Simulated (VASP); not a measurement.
**VO2: single point with LDA**

VO2:

```xyz
6
Lattice="4.5300 0.0000 0.0000 0.0000 4.5300 0.0000 0.0000 0.0000 2.8690" Properties=species:S:1:pos:R:3 pbc="T T T"
V     0.0000    0.0000    0.0000
V     2.2650    2.2650    1.4345
O     1.3817    1.3817    0.0000
O     0.8834    3.6467    1.4345
O     3.1483    3.1483    0.0000
O     3.6467    0.8834    1.4345
```

```yaml
Program: VASP 6.6.1
Task: single point
Functional: LDA
Potentials_or_basis: VASP PAW LDA potentials, release 64 (V_sv, O)
Cutoff: 600 eV
k_mesh: 5 × 5 × 8
Occupations: fermi-dirac, width 0.05 eV
Spin: collinear spin, ferromagnetic start
Starting_moments: "[2.0, 2.0, 0.0, 0.0, 0.0, 0.0] μB"
Dipole_correction: no
Further_INCAR_settings: ALGO = Normal; EDIFF = 1e-06; NBANDS = 38
```

```yaml
Pressure: -9.8 GPa
Largest_force: 0.465 eV/Å
Net_moment: 1.91 μB per cell
Site_moments: V +0.95; O -0.03 μB
Valence_electrons_inside_the_program's_atomic_spheres: V 11.59; O 5.02
```

Forces on the atoms (eV/Å):
```
V    0.000  0.000  0.000
V    0.000  0.000  0.000
O   -0.329 -0.329  0.000
O    0.329 -0.329  0.000
O    0.329  0.329  0.000
O   -0.329  0.329  0.000
```

Stress tensor (GPa, compression positive):
```
 -7.48   0.00   0.00
  0.00  -7.48   0.00
  0.00   0.00 -14.41
```

Levels at points of the mesh, in eV from the Fermi level:
Spin up:
| k point | band 24 | band 25 | band 26 | band 27 | band 28 | band 29 |
| --- | --- | --- | --- | --- | --- | --- |
| (0.00, 0.00, 0.00) | -1.72 | -0.91 | -0.59 | -0.36 | -0.36 | -0.21 |
| (0.00, 0.00, 0.50) | -3.32 | 0.33 | 0.33 | 0.37 | 0.37 | 1.14 |
Spin down:
```csv
k point,band 20,band 21,band 22,band 23,band 24,band 25,band 26,band 27,band 28,band 29
"(0.00, 0.00, 0.00)",-3.72,-2.32,-2.08,-2.08,-1.66,-0.07,0.13,0.56,0.56,0.59
"(0.00, 0.00, 0.50)",-4.68,-4.10,-4.10,-3.26,-3.26,1.09,1.09,1.21,1.21,1.81
```

Run time: 3.5 min on 1 thread of Oxide Virtual Turin-like Processor, with other jobs on the host, peak memory 0.2 GiB.

Caveat: the stress differs along the axes, from -14 to -7 GPa; semilocal functionals often make such compounds metallic where correlation or magnetic order opens a gap, which also shifts bond lengths. With open d or f shells a metallic result of LDA can be an artefact of self-interaction; +U or a hybrid may open a gap.
